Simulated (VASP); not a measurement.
# LiZn12 (a cell with a defect) in VASP: single point with PBE

Aim: the single point of LiZn12 (a cell with a defect) with PBE.

Everything below comes from runs of VASP 6.6.1. Logs are shortened: lines on timing, memory, paths and dates and some standing lists are left out, and cuts for length are marked.

## (1) The cell of the first run

The cell holds a defect, 13 atoms: a = 5.320 Å, b = 7.980 Å, c = 4.937 Å, α = 90.00°, β = 90.00°, γ = 120.00°.

## (2) Single point, PBE

INCAR reads:

```
PREC = Accurate
ENCUT = 650
EDIFF = 1E-6
ISMEAR = -1
SIGMA = 0.05
LREAL = False
LASPH = True
NELM = 120
ALGO = Normal
ISIF = 2
LWAVE = False
LCHARG = False
GGA = PE
NBANDS = 86
GGA_COMPAT = False
```

KPOINTS reads:

```
Automatic mesh
0
Gamma
  4 3 3
```

POSCAR reads:

```
LiZn12
1.0
    5.3200000000      0.0000000000      0.0000000000
   -3.9900000000      6.9108830000      0.0000000000
    0.0000000000      0.0000000000      4.9369600000
Zn Li
12 1
Direct
   -0.0497073650      0.1135335383      0.0824428393
    0.2947244370      0.1758208032      0.4970890994
   -0.2354306620      0.3278591173      0.1935660812
    0.2875422659      0.5267568558      0.3282894737
   -0.0755715527      0.6904414385      0.0428889438
    0.2624194406      0.8302915850      0.5021958857
    0.3421085206      0.0264682530     -0.0224842818
    0.7713586038      0.1469881635      0.6143017160
    0.4243069687      0.3861496425     -0.0682774420
    0.7450682167      0.5405084994      0.5446203737
    0.5327058154      0.7892175284     -0.0587618697
    0.7784256873      0.8532352523      0.4415703186
    0.0888637341      0.4861012695     -0.1978407765
```

Potentials or basis: VASP PAW PBE potentials, release 64 (Zn, Li_sv).

Command:

```console
$ cat potpaw_PBE.64/Zn/POTCAR potpaw_PBE.64/Li_sv/POTCAR > POTCAR
$ mpirun -np 1 vasp_std > vasp.out
```

OUTCAR:

```text
PREC = Accurate
   ENCUT = 650
   EDIFF = 1E-6
   ISMEAR = -1
   LREAL = False
   LASPH = True
   NELM = 120
   ISIF = 2
   GGA = PE

 ion  position               nearest neighbor table
   1  0.950  0.114  0.082-   3 2.43   9 2.48  11 2.52  12 2.53   7 2.56   8 2.56   2 2.62   8 2.85
                             7 3.00
   2  0.295  0.176  0.497-   9 2.60   1 2.62   3 2.63   6 2.68  12 2.68  10 2.70   8 2.72   7 2.72
                             8 2.74   7 2.89   4 2.94
   3  0.765  0.328  0.194-   1 2.43   9 2.45  10 2.46  13 2.48   4 2.51   8 2.54   7 2.56   2 2.63
                             5 2.68
   4  0.288  0.527  0.328-   3 2.51  13 2.52   9 2.54  10 2.61   6 2.64  11 2.65  12 2.67  13 2.76
                             2 2.94
   5  0.924  0.690  0.043-  13 2.50   7 2.50   9 2.61  11 2.62  12 2.68   3 2.68  10 2.69  10 2.71
                             6 2.76  11 2.97
   6  0.262  0.830  0.502-  10 2.57   4 2.64  12 2.68   2 2.68   8 2.68  12 2.69  11 2.71   7 2.73
                             5 2.76   7 2.95
   7  0.342  0.026  0.978-   5 2.50   1 2.56  11 2.56   3 2.56   8 2.68   9 2.69   2 2.72   6 2.73
                             2 2.89   6 2.95   1 3.00
   8  0.771  0.147  0.614-  12 2.51   3 2.54  13 2.54   1 2.56   7 2.68   6 2.68   2 2.72   2 2.74
                             1 2.85  11 2.96
   9  0.424  0.386  0.932-  13 2.38  10 2.45   3 2.45   1 2.48   4 2.54   2 2.60   5 2.61   7 2.69
                            11 2.97
  10  0.745  0.541  0.545-  13 2.44   9 2.45   3 2.46  12 2.46   6 2.57   4 2.61   5 2.69   2 2.70
                             5 2.71
  11  0.533  0.789  0.941-  13 2.49   1 2.52   7 2.56   5 2.62   4 2.65   6 2.71  12 2.72  12 2.72
                             8 2.96   5 2.97   9 2.97
  12  0.778  0.853  0.442-  10 2.46   8 2.51   1 2.53   4 2.67   6 2.68   5 2.68   2 2.68   6 2.69
                            11 2.72  11 2.72
  13  0.089  0.486  0.802-   9 2.38  10 2.44   3 2.48  11 2.49   5 2.50   4 2.52   8 2.54   4 2.76

  LATTYP: Found a simple monoclinic cell.
 ALAT       =     5.3200000000
 B/A-ratio  =     0.9280000000
 C/A-ratio  =     1.3228757068
 COS(beta)  =    -0.1889822292

  Lattice vectors:

 A1 = (   5.3200000000,   0.0000000000,   0.0000000000)
 A2 = (   0.0000000000,   0.0000000000,   4.9369600000)
 A3 = (  -1.3300000000,  -6.9108830000,   0.0000000000)

Analysis of symmetry for initial positions (statically):
=====================================================================
 Subroutine PRICEL returns:
 Original cell was already a primitive cell.

 Routine SETGRP: Setting up the symmetry group for a
 simple monoclinic supercell.

 Subroutine GETGRP returns: Found  1 space group operations
 (whereof  1 operations were pure point group operations)
 out of a pool of  4 trial point group operations.

The static configuration has the point symmetry C_1 .

Analysis of symmetry for dynamics (positions and initial velocities):
=====================================================================
 Subroutine PRICEL returns:
 Original cell was already a primitive cell.

 Routine SETGRP: Setting up the symmetry group for a
 simple monoclinic supercell.

 Subroutine GETGRP returns: Found  1 space group operations
 (whereof  1 operations were pure point group operations)
 out of a pool of  4 trial point group operations.

The dynamic configuration has the point symmetry C_1 .

 Subroutine INISYM returns: Found  1 space group operations
 (whereof  1 operations are pure point group operations),
 and found     1 'primitive' translations

----------------------------------------------------------------------------------------

                                     Primitive cell

  volume of cell :     181.5118

  direct lattice vectors                    reciprocal lattice vectors
     5.320000000  0.000000000  0.000000000     0.187969925  0.108524482  0.000000000
    -3.990000000  6.910883000  0.000000000     0.000000000  0.144699310  0.000000000
     0.000000000  0.000000000  4.936960000     0.000000000  0.000000000  0.202553798

  length of vectors
     5.320000000  7.980000241  4.936960000     0.217048971  0.144699310  0.202553798

  position of ions in fractional coordinates (direct lattice)
     0.950292635  0.113533538  0.082442839
     0.294724437  0.175820803  0.497089099
     0.764569338  0.327859117  0.193566081
[... 38 lines left out ...]
     0.046992481  0.027131121  0.000000000     0.250000000  0.000000000  0.000000000
     0.000000000  0.048233103  0.000000000     0.000000000  0.333333333  0.000000000
     0.000000000  0.000000000  0.067517933     0.000000000  0.000000000  0.333333333

  Length of vectors
     0.054262243  0.048233103  0.067517933

  Shift w.r.t. Gamma in fractional coordinates (k-lattice)
     0.000000000  0.000000000  0.000000000

 Subroutine IBZKPT returns following result:
 ===========================================

 Found     19 irreducible k-points:

 Following reciprocal coordinates:
            Coordinates               Weight
  0.000000  0.000000  0.000000      1.000000
  0.250000  0.000000  0.000000      2.000000
  0.500000  0.000000  0.000000      1.000000
  0.000000  0.333333  0.000000      2.000000
  0.250000  0.333333  0.000000      2.000000
  0.500000  0.333333  0.000000      2.000000
[... 11 lines left out ...]
 -0.250000  0.333333  0.333333      2.000000
  0.250000 -0.333333  0.333333      2.000000
   k-points           NKPTS =     19   k-points in BZ     NKDIM =     19   number of bands    NBANDS=     86
   number of dos      NEDOS =    301   number of ions     NIONS =     13
   total plane-waves  NPLWV = 141120
   dimension x,y,z NGX =    48 NGY =   70 NGZ =   42
   dimension x,y,z NGXF=    96 NGYF=  140 NGZF=   84
   ions per type =              12   1
   NGX,Y,Z   is equivalent  to a cutoff of  15.00, 14.58, 14.14 a.u.
   NGXF,Y,Z  is equivalent  to a cutoff of  30.00, 29.17, 28.29 a.u.
 SYSTEM =  unknown system
   PREC   = accura    normal or accurate (medium, high low for compatibility)
   ISTART =      0    job   : 0-new  1-cont  2-samecut
   ICHARG =      2    charge: 1-file 2-atom 10-const
   ISPIN  =      1    spin polarized calculation?
   LNONCOLLINEAR =      F non collinear calculations
   LSORBIT =      F    spin-orbit coupling
   LASPH  =      T    aspherical Exc in radial PAW
   ENCUT  =  650.0 eV  47.77 Ry    6.91 a.u.  11.06 16.59 10.26*2*pi/ulx,y,z
   NELM   =    120;   NELMIN=  2; NELMDL= -5     # of ELM steps
   EDIFF  = 0.1E-05   stopping-criterion for ELM
   LREAL  =      F    real-space projection
   EDIFFG = 0.1E-04   stopping-criterion for IOM
   NSW    =      0    number of steps for IOM
   IBRION =     -1    ionic relax: 0-MD 1-quasi-New 2-CG
   NFREE  =      0    steps in history (QN), initial steepest desc. (CG)
   ISIF   =      2    stress and relaxation
   ISYM   =      2    0-nonsym 1-usesym 2-fastsym
   POTIM  = 0.5000    time-step for ionic-motion
   TEBEG  =    0.0;   TEEND  =   0.0 temperature during run
   PSTRESS=    0.0 pullay stress
   NELECT =     147.0000    total number of electrons
   NUPDOWN=      -1.0000    fix difference up-down
   EMIN   =  10.00;   EMAX   =-10.00  energy-range for DOS
   EFERMI =   0.00;   METHOD = LEGACY
   ISMEAR =    -1;   SIGMA  =   0.05  broadening in eV -4-tet -1-fermi 0-gaus
   EFERMI_NEDOS =   21; number of points for ismear=-14 and -15
   IALGO  =     38    algorithm
   IMIX   =      4    mixing-type and parameters
     AMIX     =   0.40;   BMIX     =  1.00
     AMIX_MAG =   1.60;   BMIX_MAG =  1.00
  volume/ion in A,a.u.               =      13.96        94.22
  Fermi-wavevector in a.u.,A,eV,Ry     =   1.525969  2.883663 31.682269  2.328581
  Thomas-Fermi vector in A             =   2.634067
   LORBIT       =      0    0 simple, 1 ext, 2 COOP (PROOUT), +10 PAW based schemes
   GGA     = PE    functional components
   LHFCALC =     F    Hartree Fock is set to
   AEXX    =    0.0000 exact exchange contribution
   IVDW    =     0    specifies the selected vdW correction
   LEPSILON=     F    determine dielectric tensor
   LRPA    =     F    only Hartree local field effects (RPA)
 non-spin polarized calculation
  energy-cutoff  :      650.00
  volume of cell :      181.51
 maximum number of plane-waves:      6868
 NGX is ok and might be reduce to    48
   NGX = 23   NGY = 33   NGZ = 21

 number of electron     147.0000008 magnetization

 Free energy of the ion-electron system (eV)
  ---------------------------------------------------
  ext. energy  EPLUGINS =         0.00000000
  ---------------------------------------------------
  free energy    TOTEN  =       -14.03821965 eV

  energy without entropy =      -14.01212739  energy(sigma->0) =      -14.02517352

 E-fermi :   3.5855     XC(G=0): -11.7028

 val. band max:        3.5322261027   @ k =   0.0000   0.3333   0.3333
 cond. band min:       3.6300499643   @ k =   0.0000   0.0000   0.3333
 fundamental gap:      0.0978238616
 Fermi energy:         3.5855284383

 k-point     1 :       0.0000    0.0000    0.0000
  band No.  band energies     occupation
      1     -42.5847      2.00000
      2      -7.1879      2.00000
      3      -5.1782      2.00000
      4      -5.1502      2.00000
      5      -5.0639      2.00000
      6      -5.0305      2.00000
[... 1661 lines left out ...]
     84       9.0977      0.00000
     85       9.3919      0.00000
 [bands above 85 left out]

------------------------ aborting loop because EDIFF is reached ----------------------------------------

  FORCE on cell =-STRESS in cart. coord.  units (eV):
  Direction    XX          YY          ZZ          XY          YZ          ZX
  --------------------------------------------------------------------------------------
  -------------------------------------------------------------------------------------
  Total       13.5701435      9.0559917      9.4768129     -1.4617711      0.4551737      0.4127480
  in kB      119.7816366     79.9358902     83.6504162    -12.9028360      4.0177509      3.6432650
  external PRESSURE =      94.4559810 kB  Pullay stress =       0.0000000 kB

 VOLUME and BASIS-vectors are now :
 -----------------------------------------------------------------------------
  energy-cutoff  :      650.00
  volume of cell :      181.51
      direct lattice vectors                 reciprocal lattice vectors
     5.320000000  0.000000000  0.000000000     0.187969925  0.108524482  0.000000000
    -3.990000000  6.910883000  0.000000000     0.000000000  0.144699310  0.000000000
     0.000000000  0.000000000  4.936960000     0.000000000  0.000000000  0.202553798

 POSITION                                       TOTAL-FORCE (eV/Angst)
 -----------------------------------------------------------------------------------
      4.60256      0.78462      0.40702        -0.019408     -0.036443     -0.170713
      0.86641      1.21508      2.45411        -0.123386      0.042076      0.054430
      2.75935      2.26580      0.95563         0.004177     -0.013282      0.131068
     -0.57204      3.64035      1.62075        -0.022481      0.039407     -0.043834
      2.16310      4.77156      0.21174         0.146505      0.071810     -0.038936
     -1.91679      5.73805      2.47932        -0.004061      0.010741      0.116443
      1.71441      0.18292      4.82596         0.101776      0.075137      0.069631
      3.51714      1.01582      3.03278        -0.038728     -0.005302     -0.027494
      0.71658      2.66863      4.59988         0.089693      0.041805      0.058532
      1.80713      3.73539      2.68877        -0.091255      0.030120     -0.028955
     -0.31498      5.45419      4.64685        -0.055131     -0.143044     -0.034867
      0.73682      5.89661      2.18002         0.027305      0.054420     -0.012855
     -1.46679      3.35939      3.96023        -0.015006     -0.167445     -0.072451
 -----------------------------------------------------------------------------------
    total drift:                               -0.000284      0.001842     -0.000771

  FREE ENERGIE OF THE ION-ELECTRON SYSTEM (eV)
  ---------------------------------------------------
  free  energy   TOTEN  =       -14.0382196482 eV

  energy  without entropy=      -14.0121273936  energy(sigma->0) =      -14.02517352
```

Wall time 18 min (1 thread of Intel Xeon 8259CL, shared host); peak memory 0.53 GiB.

Results:

```
Free energy            : -14.0382 eV
Pressure               : 9.4 GPa
Largest force          : 0.183 eV/Å
Band gap on the k mesh : zero (an odd number of electrons rules out a gap without spin polarisation)
```

Forces in eV/Å, atoms in the order of the input:
```
Zn  -0.019 -0.036 -0.171
Zn  -0.123  0.042  0.054
Zn   0.004 -0.013  0.131
Zn  -0.022  0.039 -0.044
Zn   0.147  0.072 -0.039
Zn  -0.004  0.011  0.116
Zn   0.102  0.075  0.070
Zn  -0.039 -0.005 -0.027
Zn   0.090  0.042  0.059
Zn  -0.091  0.030 -0.029
Zn  -0.055 -0.143 -0.035
Zn   0.027  0.054 -0.013
Li  -0.015 -0.167 -0.072
```

Caveat: the k points lie up to 0.42 Å⁻¹ apart, too coarse for converged energies and pressures of a metal.

The gap in the log of VASP goes by the Fermi energy; the results here count the filled bands.